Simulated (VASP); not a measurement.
# Ag3Au4 in VASP: single point with PBE

Aim: the single point of Ag3Au4 with PBE.

All numbers are computed with VASP 6.6.1; they aren't measurements. Logs are shortened: lines on timing, memory, paths and dates and some standing lists are left out, and cuts for length are marked.

## (1) The cell of the first run

The cell holds a slab with vacuum, 7 atoms: a = 2.915 Å, b = 2.915 Å, c = 29.192 Å, α = 90.00°, β = 90.00°, γ = 120.00°.

## (2) Single point, PBE

The input, INCAR:

```
SYSTEM = Ag3Au4
PREC     = Accurate       ! precision mode
ENCUT    = 400            ! plane-wave cutoff, eV
EDIFF    = 1E-6           ! SCF threshold, eV
ISMEAR   = -1             ! smearing method
SIGMA    = 0.05           ! smearing width, eV
LREAL    = .FALSE.        ! projectors in reciprocal space
LASPH    = .TRUE.         ! aspherical terms in the spheres
NELM     = 120            ! most SCF steps
ALGO     = Normal         ! electronic algorithm
ISIF     = 2              ! what is computed and relaxed
LWAVE    = .FALSE.        ! write WAVECAR
LCHARG   = .TRUE.         ! write CHGCAR
LDIPOL   = .TRUE.       
IDIPOL   = 3            
DIPOL    = 0.5 0.5 0.500
GGA      = PE             ! functional
LELF     = .TRUE.         ! ELF
LVHAR    = .TRUE.       
LVACPOTAV= .TRUE.       
NBANDS   = 48             ! bands
GGA_COMPAT= .FALSE.      
NELMDL   = -8
```

The input, KPOINTS:

```
regular mesh
0
G
  10 10 1
  0 0 0
```

The input, POSCAR:

```
Ag3Au4
1.0
    2.9151757342      0.0000000000      0.0000000000
   -1.4575878671      2.5246162423      0.0000000000
    0.0000000000      0.0000000000     29.1919232349
Au Ag
4 3
Direct
    0.3333333333      0.6666666667      0.2569203796
    0.0000000000      0.0000000000      0.4189734599
    0.6666666667      0.3333333333      0.5810265401
    0.3333333334      0.6666666667      0.7430796204
    0.6666666667      0.3333333333      0.3379469198
    0.3333333334      0.6666666667      0.5000000000
    0.0000000000      0.0000000000      0.6620530802
```

Potentials or basis: VASP PAW PBE potentials, release 64 (Au, Ag).

The run is started by

```console
> cat potpaw_PBE.64/Au/POTCAR potpaw_PBE.64/Ag/POTCAR > POTCAR
> mpirun -np 1 vasp_std > vasp.out
```

OUTCAR:

```text
SYSTEM = Ag3Au4
   PREC = Accurate
   ENCUT = 400
   EDIFF = 1E-6
   ISMEAR = -1
   LREAL = .FALSE.
   LASPH = .TRUE.
   NELM = 120
   ISIF = 2
   GGA = PE
   NELMDL = -8

 ion  position               nearest neighbor table
   1  0.333  0.667  0.257-   5 2.90   5 2.90   5 2.90
   2  0.000  0.000  0.419-   6 2.90   5 2.90   6 2.90   5 2.90   6 2.90   5 2.90
   3  0.667  0.333  0.581-   6 2.90   7 2.90   7 2.90   6 2.90   6 2.90   7 2.90
   4  0.333  0.667  0.743-   7 2.90   7 2.90   7 2.90
   5  0.667  0.333  0.338-   2 2.90   2 2.90   2 2.90   1 2.90   1 2.90   1 2.90
   6  0.333  0.667  0.500-   3 2.90   2 2.90   2 2.90   2 2.90   3 2.90   3 2.90
   7  0.000  0.000  0.662-   3 2.90   3 2.90   3 2.90   4 2.90   4 2.90   4 2.90

  LATTYP: Found a hexagonal cell.
 ALAT       =     2.9151757342
 C/A-ratio  =    10.0137782064

  Lattice vectors:

 A1 = (   2.9151757342,   0.0000000000,   0.0000000000)
 A2 = (  -1.4575878671,   2.5246162423,   0.0000000000)
 A3 = (   0.0000000000,   0.0000000000,  29.1919232349)

Analysis of symmetry for initial positions (statically):
=====================================================================
 Subroutine PRICEL returns:
 Original cell was already a primitive cell.

 Routine SETGRP: Setting up the symmetry group for a
 hexagonal supercell.

 Subroutine GETGRP returns: Found 12 space group operations
 (whereof  6 operations were pure point group operations)
 out of a pool of 24 trial point group operations.

The static configuration has the point symmetry C_3v.
 The point group associated with its full space group is D_3d.

Analysis of symmetry for dynamics (positions and initial velocities):
=====================================================================
 Subroutine PRICEL returns:
 Original cell was already a primitive cell.

 Routine SETGRP: Setting up the symmetry group for a
 hexagonal supercell.

 Subroutine GETGRP returns: Found 12 space group operations
 (whereof  6 operations were pure point group operations)
 out of a pool of 24 trial point group operations.

The dynamic configuration has the point symmetry C_3v.
 The point group associated with its full space group is D_3d.

 Subroutine INISYM returns: Found 12 space group operations
 (whereof  6 operations are pure point group operations),
 and found     1 'primitive' translations

----------------------------------------------------------------------------------------

                                     Primitive cell

  volume of cell :     214.8438

[... 95 lines left out ...]
   POTIM  = 0.5000    time-step for ionic-motion
   TEBEG  =    0.0;   TEEND  =   0.0 temperature during run
   PSTRESS=    0.0 pullay stress
   NELECT =      77.0000    total number of electrons
   NUPDOWN=      -1.0000    fix difference up-down
   EMIN   =  10.00;   EMAX   =-10.00  energy-range for DOS
   EFERMI =   0.00;   METHOD = LEGACY
   ISMEAR =    -1;   SIGMA  =   0.05  broadening in eV -4-tet -1-fermi 0-gaus
   EFERMI_NEDOS =   21; number of points for ismear=-14 and -15
   IALGO  =     38    algorithm
   IMIX   =      4    mixing-type and parameters
     AMIX     =   0.40;   BMIX     =  1.00
     AMIX_MAG =   1.60;   BMIX_MAG =  1.00
  volume/ion in A,a.u.               =      30.69       207.12
  Fermi-wavevector in a.u.,A,eV,Ry     =   1.162869  2.197504 18.398673  1.352264
  Thomas-Fermi vector in A             =   2.299425
   LORBIT       =      0    0 simple, 1 ext, 2 COOP (PROOUT), +10 PAW based schemes
   GGA     = PE    functional components
   LHFCALC =     F    Hartree Fock is set to
   AEXX    =    0.0000 exact exchange contribution
   IVDW    =     0    specifies the selected vdW correction
   LEPSILON=     F    determine dielectric tensor
   LRPA    =     F    only Hartree local field effects (RPA)
 non-spin polarized calculation
  energy-cutoff  :      400.00
  volume of cell :      214.84
 maximum number of plane-waves:      3940
 NGX is ok and might be reduce to    20
   NGX =  9   NGY =  9   NGZ = 95

 number of electron      76.9999991 magnetization

 dipolmoment           0.000000      0.000000     -0.000004 electrons x Angstroem

 Free energy of the ion-electron system (eV)
  ---------------------------------------------------
  ext. energy  EPLUGINS =         0.00000000
  ---------------------------------------------------
  free energy    TOTEN  =       -20.73860354 eV

  energy without entropy =      -20.72220191  energy(sigma->0) =      -20.73040273

 E-fermi :   2.8542     XC(G=0):  -7.5584

 val. band max:        2.8328098503   @ k =   0.0000   0.0000   0.0000
 cond. band min:       2.8886733584   @ k =   0.1000   0.0000   0.0000
 fundamental gap:      0.0558635081
 Fermi energy:         2.8542029103

 k-point     1 :       0.0000    0.0000    0.0000
  band No.  band energies     occupation
      1      -5.7861      2.00000
      2      -5.3939      2.00000
      3      -4.8133      2.00000
      4      -4.6495      2.00000
      5      -3.6746      2.00000
      6      -3.5747      2.00000
[... 703 lines left out ...]
     47       8.3716      0.00000
     48       8.8562      0.00000

------------------------ aborting loop because EDIFF is reached ----------------------------------------

  FORCE on cell =-STRESS in cart. coord.  units (eV):
  Direction    XX          YY          ZZ          XY          YZ          ZX
  --------------------------------------------------------------------------------------
  -------------------------------------------------------------------------------------
  Total        0.1593346      0.1593346      0.8459199     -0.0000000      0.0000000      0.0000000
  in kB        1.1882229      1.1882229      6.3083680     -0.0000000      0.0000000      0.0000000
  external PRESSURE =       2.8949379 kB  Pullay stress =       0.0000000 kB

 VOLUME and BASIS-vectors are now :
 -----------------------------------------------------------------------------
  energy-cutoff  :      400.00
  volume of cell :      214.84
      direct lattice vectors                 reciprocal lattice vectors
     2.915175734  0.000000000  0.000000000     0.343032493  0.198049902  0.000000000
    -1.457587867  2.524616242  0.000000000     0.000000000  0.396099804  0.000000000
     0.000000000  0.000000000 29.191923235     0.000000000  0.000000000  0.034256051

 POSITION                                       TOTAL-FORCE (eV/Angst)
 -----------------------------------------------------------------------------------
     -0.00000      1.68308      7.50000         0.000000      0.000000     -0.106541
      0.00000      0.00000     12.23064        -0.000000     -0.000000     -0.033466
      1.45759      0.84154     16.96128         0.000000      0.000000      0.033466
      0.00000      1.68308     21.69192        -0.000000      0.000000      0.106541
      1.45759      0.84154      9.86532         0.000000     -0.000000      0.065863
      0.00000      1.68308     14.59596        -0.000000      0.000000     -0.000000
      0.00000      0.00000     19.32660         0.000000      0.000000     -0.065863
 -----------------------------------------------------------------------------------
    total drift:                               -0.000000     -0.000000     -0.000445

  FREE ENERGIE OF THE ION-ELECTRON SYSTEM (eV)
  ---------------------------------------------------
  free  energy   TOTEN  =       -20.7386035425 eV

  energy  without entropy=      -20.7222019126  energy(sigma->0) =      -20.73040273

 vacuum level on the upper side and lower side of the slab         7.697         7.698
```

Wall time 4.4 min (1 thread of Intel Xeon 8481C, shared host); peak memory 0.29 GiB.

Results:

* Free energy: -20.7386 eV
* Largest force: 0.107 eV/Å
* Band gap on the k mesh: zero (an odd number of electrons rules out a gap without spin polarisation)

Forces in eV/Å, atoms in the order of the input:
```
Au   0.000  0.000 -0.107
Au   0.000  0.000 -0.033
Au   0.000  0.000  0.033
Au   0.000  0.000  0.107
Ag   0.000  0.000  0.066
Ag   0.000  0.000  0.000
Ag   0.000  0.000 -0.066
```

Caveat: spin-orbit coupling is left out, which moves the levels of the heavy elements.

The gap in the log of VASP goes by the Fermi energy; the results here count the filled bands.